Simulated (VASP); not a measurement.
# Li2Se (Fm-3m) in VASP: relaxation of the atoms with r2SCAN

Aim: the relaxation of the atoms of Li2Se with r2SCAN.

All numbers are computed with VASP 6.6.1; they aren't measurements. Logs are shortened: lines on timing, memory, paths and dates and some standing lists are left out, and cuts for length are marked.

### Step 1. The cell of the first run

It takes space group Fm-3m (No. 225, cubic). The conventional cell has a = 6.103 Å, b = 6.103 Å, c = 6.103 Å, α = 90.00°, β = 90.00°, γ = 90.00°. Li (site symmetry -43m) has 4 Se at 2.64 Å and 6 Li at 3.05 Å within 3.5 Å. Se (site symmetry m-3m) has 8 Li at 2.64 Å within 3.5 Å.

### Step 2. Relaxation of the atoms, r2SCAN

Contents of POSCAR:

```
Li2Se
1.0
    0.0000000000      3.0514783500      3.0514783500
    3.0514783500      0.0000000000      3.0514783500
    3.0514783500      3.0514783500      0.0000000000
Li Se
2 1
Direct
    0.2500000000      0.2500000000      0.2500000000
    0.7500000000      0.7500000000      0.7500000000
    0.0000000000      0.0000000000      0.0000000000
```

Contents of INCAR.step1:

```
SYSTEM = Li2Se
ALGO = Normal
EDIFF = 1E-5
EDIFFG = -0.01
ENCUT = 720
GGA = PE
GGA_COMPAT = .False.
IBRION = 2
ISMEAR = -1
LASPH = .True.
LCHARG = .False.
LREAL = .False.
LWAVE = .True.
NELM = 120
NELMIN = 4
NSW = 100
PREC = Accurate
SIGMA = 0.02
```

Contents of INCAR.step2:

```
SYSTEM = Li2Se
ALGO = Normal
EDIFF = 1E-7
EDIFFG = -0.01
ENCUT = 720
GGA_COMPAT = .False.
IBRION = 2
ISIF = 2
ISMEAR = -1
ISTART = 1
LASPH = .True.
LCHARG = .False.
LMIXTAU = .True.
LREAL = .False.
LWAVE = .False.
METAGGA = R2SCAN
NELM = 120
NELMIN = 4
NSW = 50
PREC = Accurate
SIGMA = 0.02
```

Contents of KPOINTS:

```
k-points
0
Gamma
  8 8 8
  0 0 0
```

Potentials or basis: VASP PAW PBE potentials, release 64 (Li_sv, Se).

Command:

```bash
cat potpaw_PBE.64/Li_sv/POTCAR potpaw_PBE.64/Se/POTCAR > POTCAR
cp INCAR.step1 INCAR
mpirun -np 1 vasp_std > vasp.out
cp INCAR.step2 INCAR
mpirun -np 1 vasp_std > vasp.out
```

OUTCAR:

```text
SYSTEM = Li2Se
   EDIFF = 1E-7
   EDIFFG = -0.01
   ENCUT = 720
   IBRION = 2
   ISIF = 2
   ISMEAR = -1
   ISTART = 1
   LASPH = .True.
   LREAL = .False.
   METAGGA = R2SCAN
   NELM = 120
   NELMIN = 4
   NSW = 50
   PREC = Accurate

 ion  position               nearest neighbor table
   1  0.250  0.250  0.250-   3 2.64   3 2.64   3 2.64   3 2.64
   2  0.750  0.750  0.750-   3 2.64   3 2.64   3 2.64   3 2.64
   3  0.000  0.000  0.000-   2 2.64   2 2.64   2 2.64   1 2.64   2 2.64   1 2.64   1 2.64   1 2.64

  LATTYP: Found a face centered cubic cell.
 ALAT       =     6.1029567000

  Lattice vectors:

 A1 = (   0.0000000000,   3.0514783500,   3.0514783500)
 A2 = (   3.0514783500,   0.0000000000,   3.0514783500)
 A3 = (   3.0514783500,   3.0514783500,   0.0000000000)

Analysis of symmetry for initial positions (statically):
=====================================================================
 Subroutine PRICEL returns:
 Original cell was already a primitive cell.

 Routine SETGRP: Setting up the symmetry group for a
 face centered cubic supercell.

 Subroutine GETGRP returns: Found 48 space group operations
 (whereof 48 operations were pure point group operations)
 out of a pool of 48 trial point group operations.

The static configuration has the point symmetry O_h .

Analysis of symmetry for dynamics (positions and initial velocities):
=====================================================================
 Subroutine PRICEL returns:
 Original cell was already a primitive cell.

 Routine SETGRP: Setting up the symmetry group for a
 face centered cubic supercell.

 Subroutine GETGRP returns: Found 48 space group operations
 (whereof 48 operations were pure point group operations)
 out of a pool of 48 trial point group operations.

The dynamic configuration has the point symmetry O_h .

 Subroutine INISYM returns: Found 48 space group operations
 (whereof 48 operations are pure point group operations),
 and found     1 'primitive' translations

----------------------------------------------------------------------------------------

                                     Primitive cell

  volume of cell :      56.8278

  direct lattice vectors                    reciprocal lattice vectors
     0.000000000  3.051478350  3.051478350    -0.163855005  0.163855005  0.163855005
     3.051478350  0.000000000  3.051478350     0.163855005 -0.163855005  0.163855005
     3.051478350  3.051478350  0.000000000     0.163855005  0.163855005 -0.163855005

  length of vectors
[... 96 lines left out ...]
   NUPDOWN=      -1.0000    fix difference up-down
   EMIN   =  10.00;   EMAX   =-10.00  energy-range for DOS
   EFERMI =   0.00;   METHOD = LEGACY
   ISMEAR =    -1;   SIGMA  =   0.02  broadening in eV -4-tet -1-fermi 0-gaus
   EFERMI_NEDOS =   21; number of points for ismear=-14 and -15
   IALGO  =     38    algorithm
   IMIX   =      4    mixing-type and parameters
     AMIX     =   0.40;   BMIX     =  1.00
     AMIX_MAG =   1.60;   BMIX_MAG =  1.00
  volume/ion in A,a.u.               =      18.94       127.83
  Fermi-wavevector in a.u.,A,eV,Ry     =   0.974874  1.842244 12.930684  0.950378
  Thomas-Fermi vector in A             =   2.105368
   LORBIT       =      0    0 simple, 1 ext, 2 COOP (PROOUT), +10 PAW based schemes
   METAGGA = R2SCAN    functional components
   LHFCALC =     F    Hartree Fock is set to
   AEXX    =    0.0000 exact exchange contribution
   IVDW    =     0    specifies the selected vdW correction
   LEPSILON=     F    determine dielectric tensor
   LRPA    =     F    only Hartree local field effects (RPA)
 conjugate gradient relaxation of ions
 non-spin polarized calculation
  energy-cutoff  :      720.00
  volume of cell :       56.83
 maximum number of plane-waves:      2533
 NGX is ok and might be reduce to    40

 number of electron      12.0000002 magnetization

 Free energy of the ion-electron system (eV)
  ---------------------------------------------------
  ext. energy  EPLUGINS =         0.00000000
  ---------------------------------------------------
  free energy    TOTEN  =       -23.41742649 eV

  energy without entropy =      -23.41742649  energy(sigma->0) =      -23.41742649

 E-fermi :   0.8708     XC(G=0):  -8.4298

 val. band max:        0.4389595019   @ k =   0.0000   0.0000   0.0000
 cond. band min:       3.9319229669   @ k =   0.5000   0.5000   0.0000
 fundamental gap:      3.4929634650
 Fermi energy:         0.8708036199

 k-point     1 :       0.0000    0.0000    0.0000
  band No.  band energies     occupation
      1     -45.8045      2.00000
      2     -45.7858      2.00000
      3     -11.2033      2.00000
      4       0.4390      2.00000
      5       0.4390      2.00000
      6       0.4390      2.00000
      7       4.3563      0.00000
      8       6.7149      0.00000
      9       6.7149      0.00000
     10       6.7149      0.00000
[... 287 lines left out ...]
 k-point    24 :      -0.3750    0.2500    0.1250
  band No.  band energies     occupation
      1     -45.7948      2.00000
      2     -45.7948      2.00000
      3     -10.8088      2.00000
      4      -2.0059      2.00000
      5      -0.7713      2.00000
      6      -0.4153      2.00000
      7       6.3283      0.00000
      8       6.8143      0.00000
      9       8.6687      0.00000
     10       9.3577      0.00000

 [... further k-points ...]

------------------------ aborting loop because EDIFF is reached ----------------------------------------

  FORCE on cell =-STRESS in cart. coord.  units (eV):
  Direction    XX          YY          ZZ          XY          YZ          ZX
  --------------------------------------------------------------------------------------
  -------------------------------------------------------------------------------------
  Total       -0.7434880     -0.7434880     -0.7434880      0.0000000      0.0000000      0.0000000
  in kB      -20.9615646    -20.9615646    -20.9615646      0.0000000      0.0000000      0.0000000
  external PRESSURE =     -20.9615646 kB  Pullay stress =       0.0000000 kB

 VOLUME and BASIS-vectors are now :
 -----------------------------------------------------------------------------
  energy-cutoff  :      720.00
  volume of cell :       56.83
      direct lattice vectors                 reciprocal lattice vectors
     0.000000000  3.051478350  3.051478350    -0.163855005  0.163855005  0.163855005
     3.051478350  0.000000000  3.051478350     0.163855005 -0.163855005  0.163855005
     3.051478350  3.051478350  0.000000000     0.163855005  0.163855005 -0.163855005

 POSITION                                       TOTAL-FORCE (eV/Angst)
 -----------------------------------------------------------------------------------
      1.52574      1.52574      1.52574         0.000000      0.000000      0.000000
      4.57722      4.57722      4.57722        -0.000000     -0.000000     -0.000000
      0.00000      0.00000      0.00000        -0.000000     -0.000000     -0.000000
 -----------------------------------------------------------------------------------
    total drift:                                0.000000     -0.000000      0.000000

  FREE ENERGIE OF THE ION-ELECTRON SYSTEM (eV)
  ---------------------------------------------------
  free  energy   TOTEN  =       -23.4174264940 eV

  energy  without entropy=      -23.4174264940  energy(sigma->0) =      -23.41742649

 reached required accuracy - stopping structural energy minimisation
```

Wall time 2.3 min (1 thread of Oxide Virtual Turin-like, shared host); peak memory 0.23 GiB.

What came out:

* Free energy: -23.4174 eV
* Pressure after relaxing: -2.1 GPa
* Band gap on the k mesh: 3.49 eV (least direct gap 3.92 eV)

Final structure:
```
Li Se
1.0
     0.00000    3.05148    3.05148
     3.05148    0.00000    3.05148
     3.05148    3.05148    0.00000
Li Se
2 1
Direct
  0.25000 0.25000 0.25000
  0.75000 0.75000 0.75000
  0.00000 0.00000 0.00000
```

Caveat: the relaxation stopped at its first step, so nothing moved; the PAW data sets were made with another functional, which shifts forces and pressure a little. r2SCAN opens gaps a little over a GGA but as a rule still falls short of measured ones.
